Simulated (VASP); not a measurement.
# BeSe: relaxation of volume and atoms at fixed shape with PBEsol

BeSe:

```
Be Se
1.0
    10.25764    0.00000    0.00000
     0.00000   10.25764    0.00000
     0.00000    0.00000   10.25764
Be Se
32 32
Direct
  0.00000 0.00000 0.00000
  0.00000 0.00000 0.50000
  0.00000 0.50000 0.00000
  0.00000 0.50000 0.50000
  0.50000 0.00000 0.00000
  0.50000 0.00000 0.50000
  0.50000 0.50000 0.00000
  0.50000 0.50000 0.50000
  0.25000 0.25000 0.00000
  0.25000 0.25000 0.50000
  0.25000 0.75000 0.00000
  0.25000 0.75000 0.50000
  0.75000 0.25000 0.00000
  0.75000 0.25000 0.50000
  0.75000 0.75000 0.00000
  0.75000 0.75000 0.50000
  0.25000 0.00000 0.25000
  0.25000 0.00000 0.75000
  0.25000 0.50000 0.25000
  0.25000 0.50000 0.75000
  0.75000 0.00000 0.25000
  0.75000 0.00000 0.75000
  0.75000 0.50000 0.25000
  0.75000 0.50000 0.75000
  0.00000 0.25000 0.25000
  0.00000 0.25000 0.75000
  0.00000 0.75000 0.25000
  0.00000 0.75000 0.75000
  0.50000 0.25000 0.25000
  0.50000 0.25000 0.75000
  0.50000 0.75000 0.25000
  0.50000 0.75000 0.75000
  0.12500 0.12500 0.12500
  0.12500 0.12500 0.62500
  0.12500 0.62500 0.12500
  0.12500 0.62500 0.62500
  0.62500 0.12500 0.12500
  0.62500 0.12500 0.62500
  0.62500 0.62500 0.12500
  0.62500 0.62500 0.62500
  0.37500 0.37500 0.12500
  0.37500 0.37500 0.62500
  0.37500 0.87500 0.12500
  0.37500 0.87500 0.62500
  0.87500 0.37500 0.12500
  0.87500 0.37500 0.62500
  0.87500 0.87500 0.12500
  0.87500 0.87500 0.62500
  0.37500 0.12500 0.37500
  0.37500 0.12500 0.87500
  0.37500 0.62500 0.37500
  0.37500 0.62500 0.87500
  0.87500 0.12500 0.37500
  0.87500 0.12500 0.87500
  0.87500 0.62500 0.37500
  0.87500 0.62500 0.87500
  0.12500 0.37500 0.37500
  0.12500 0.37500 0.87500
  0.12500 0.87500 0.37500
  0.12500 0.87500 0.87500
  0.62500 0.37500 0.37500
  0.62500 0.37500 0.87500
  0.62500 0.87500 0.37500
  0.62500 0.87500 0.87500
```

- Program: VASP 6.6.1
- Task: relaxation of volume and atoms at fixed shape
- Functional: PBEsol
- Potentials or basis: VASP PAW PBE potentials, release 64 (Be, Se)
- Cutoff: 600 eV
- k mesh: 1 × 1 × 1, shifted
- Occupations: fermi-dirac, width 0.05 eV
- Spin: no spin polarisation
- Dipole correction: no
- Further INCAR settings: LREAL = Auto; ALGO = Normal; EDIFF = 1e-07; IBRION = 2; EDIFFG = -0.03; NSW = 100; ISIF = 8

* Relaxed volume: 17.06 Å³/atom
* Relaxed cell: a = 10.298 Å, b = 10.298 Å, c = 10.298 Å, α = 90.00°, β = 90.00°, γ = 90.00°
* Space group after relaxing (to 0.1 Å): F-43m (No. 216)
* Energy gained by relaxing: 0.4 meV/atom
* Ionic steps: 2
* Pressure after relaxing: -0.2 GPa
* Band gap on the k mesh: 4.58 eV

The path:
| step | energy change (eV) | largest force (eV/Å) | pressure (GPa) | volume (Å³) |
| --- | --- | --- | --- | --- |
| 1 | 0.0000 | 0.0000 | 0.78 | 1079.30 |
| 2 | -0.0237 | 0.0000 | -0.16 | 1092.13 |

Final structure:
```
Be Se
1.0
    10.29813    0.00000    0.00000
     0.00000   10.29813    0.00000
     0.00000    0.00000   10.29813
Be Se
32 32
Direct
  0.00000 0.00000 0.00000
  0.00000 0.00000 0.50000
  0.00000 0.50000 0.00000
  0.00000 0.50000 0.50000
  0.50000 0.00000 0.00000
  0.50000 0.00000 0.50000
  0.50000 0.50000 0.00000
  0.50000 0.50000 0.50000
  0.25000 0.25000 0.00000
  0.25000 0.25000 0.50000
  0.25000 0.75000 0.00000
  0.25000 0.75000 0.50000
  0.75000 0.25000 0.00000
  0.75000 0.25000 0.50000
  0.75000 0.75000 0.00000
  0.75000 0.75000 0.50000
  0.25000 0.00000 0.25000
  0.25000 0.00000 0.75000
  0.25000 0.50000 0.25000
  0.25000 0.50000 0.75000
  0.75000 0.00000 0.25000
  0.75000 0.00000 0.75000
  0.75000 0.50000 0.25000
  0.75000 0.50000 0.75000
  0.00000 0.25000 0.25000
  0.00000 0.25000 0.75000
  0.00000 0.75000 0.25000
  0.00000 0.75000 0.75000
  0.50000 0.25000 0.25000
  0.50000 0.25000 0.75000
  0.50000 0.75000 0.25000
  0.50000 0.75000 0.75000
  0.12500 0.12500 0.12500
  0.12500 0.12500 0.62500
  0.12500 0.62500 0.12500
  0.12500 0.62500 0.62500
  0.62500 0.12500 0.12500
  0.62500 0.12500 0.62500
  0.62500 0.62500 0.12500
  0.62500 0.62500 0.62500
  0.37500 0.37500 0.12500
  0.37500 0.37500 0.62500
  0.37500 0.87500 0.12500
  0.37500 0.87500 0.62500
  0.87500 0.37500 0.12500
  0.87500 0.37500 0.62500
  0.87500 0.87500 0.12500
  0.87500 0.87500 0.62500
  0.37500 0.12500 0.37500
  0.37500 0.12500 0.87500
  0.37500 0.62500 0.37500
  0.37500 0.62500 0.87500
  0.87500 0.12500 0.37500
  0.87500 0.12500 0.87500
  0.87500 0.62500 0.37500
  0.87500 0.62500 0.87500
  0.12500 0.37500 0.37500
  0.12500 0.37500 0.87500
  0.12500 0.87500 0.37500
  0.12500 0.87500 0.87500
  0.62500 0.37500 0.37500
  0.62500 0.37500 0.87500
  0.62500 0.87500 0.37500
  0.62500 0.87500 0.87500
```

Levels at points of the mesh, in eV from the valence-band top:
```tsv
k point	band 125	band 126	band 127	band 128	band 129	band 130	band 131	band 132
(0.50, 0.50, 0.50)	0.00	0.00	0.00	0.00	4.58	4.58	4.58	4.58
```

Run time: 19 min on 1 thread of Oxide Virtual Turin-like Processor, with other jobs on the host, peak memory 1.3 GiB.

Caveat: the k points lie up to 0.61 Å⁻¹ apart in the final cell; the PAW data sets were made with another functional, which shifts forces and pressure a little; a shifted mesh leaves out Γ, where band edges can lie. A k mesh can miss the band edges.
